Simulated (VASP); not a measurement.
NaF: elastic constants with LDA

The system is NaF.

```
CELL_PARAMETERS angstrom
0.00000 2.22866 2.22866
2.22866 0.00000 2.22866
2.22866 2.22866 0.00000
ATOMIC_POSITIONS crystal
Na 0.00000 0.00000 0.00000
F 0.50000 0.50000 0.50000
```

```json
{
 "Program": "VASP 6.6.1",
 "Task": "elastic constants",
 "Functional": "LDA",
 "Potentials or basis": "VASP PAW LDA potentials, release 64 (Na_pv, F)",
 "Cutoff": "600 eV",
 "k mesh": "10 × 10 × 10",
 "Occupations": "gaussian, width 0.01 eV",
 "Spin": "no spin polarisation",
 "Dipole correction": "no",
 "Ions in elastic constants": "relaxed",
 "Further INCAR settings": "ALGO = Normal; EDIFF = 1e-08; IBRION = 6; POTIM = 0.015; NSW = 1; ISIF = 3"
}
```

```json
{
 "Elastic constants C11, C12, C44": "157, 27, 28 GPa",
 "Voigt bulk modulus": "70 GPa",
 "Highest phonon frequency at Γ, LO-TO splitting left out": "299 cm⁻¹"
}
```

Phonon frequencies in cm⁻¹ (negative: imaginary):
| q point | frequencies |
| --- | --- |
| (0.000, 0.000, 0.000) | 0 0 0 299 299 299 |

Elastic tensor in Voigt notation (GPa, in the Cartesian axes of the cell as first typed):
```
157  27  27   0   0   0
 27 157  27   0   0   0
 27  27 157   0   0   0
  0   0   0  28   0   0
  0   0   0   0  28   0
  0   0   0   0   0  28
```

Clamped-ion elastic tensor (GPa):
```
157  27  27   0   0   0
 27 157  27   0   0   0
 27  27 157   0   0   0
  0   0   0  28   0   0
  0   0   0   0  28   0
  0   0   0   0   0  28
```

Run time: 9.8 min on 1 thread of Oxide Virtual Turin-like Processor (shared host), peak memory 0.23 GiB.

Pressure term: the cell is under a pressure of 1.9 GPa, the mean of the first three numbers on OUTCAR's first "in kB" line. By the convention of its IBRION = 6 tables, VASP leaves the pressure out of the nine constants of the upper-left block (C11, C12, …, C33). The slopes of stress against strain, which give the moduli and decide stability, include it. So 1.9 GPa was added to those nine, and the others, such as C44, are unchanged. That makes C11 157 GPa in place of 156, and the Voigt bulk modulus 70 GPa in place of 68.

Caveat: the cell is under stress, which shifts elastic constants.
